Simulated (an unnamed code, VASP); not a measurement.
One calculation of HfN, two programs

```
Hf N
1.0
     0.00000    2.23411    2.23411
     2.23411    0.00000    2.23411
     2.23411    2.23411    0.00000
Hf N
1 1
Direct
  0.00000 0.00000 0.00000
  0.50000 0.50000 0.50000
```

Alike in both runs: functional LDA; k mesh 16 × 16 × 16; occupations gaussian, width 0.1 eV; no spin polarisation.

The unnamed code relaxed the structure, and its values are those at the end. VASP's run is a single point on that final structure, the one shown.

```csv
,VASP,unnamed code
version,VASP 6.6.1,unnamed code
potentials or method,"VASP PAW LDA potentials, release 64 (Hf_pv, N), cutoff 600 eV","scalar-relativistic, plane waves, PAW"
valence electrons in the cell,15,31
```

```csv
,VASP,unnamed code,unnamed code less VASP
gap on the k mesh at the Fermi level (eV),none,none,-
pressure (GPa),-1.3,0.0,+1.32
```

LDA's correlation is that of Perdew and Zunger in VASP and of Perdew and Wang (1992) in the unnamed code. A gap of «none» marks a metal or a gap that the smearing closes. VASP's potentials hold 15 valence electrons a cell and the unnamed code's 31, so a difference there can come from the potentials and not from the codes.

Neither program's run includes spin-orbit coupling.

Run times:

|  | unnamed code | VASP |
| --- | --- | --- |
| wall time | 11 s | not given |
| run on | 4 threads | 1 core |
| processor | Arm Neoverse V1 | AMD EPYC 9R45 (Zen 5) |
| launch command | `dft run input.yaml --threads 4 --pin off --max-ram 10240MiB --backend cpu --events-out ev --progress --plain --runs-dir out` | `mpirun -np 1 vasp_std > vasp.out` |

Each time is that of a single run on a host shared with other jobs, which can slow it. The unnamed code's time covers its whole relaxation, of 7 steps. The unnamed code was a development build.
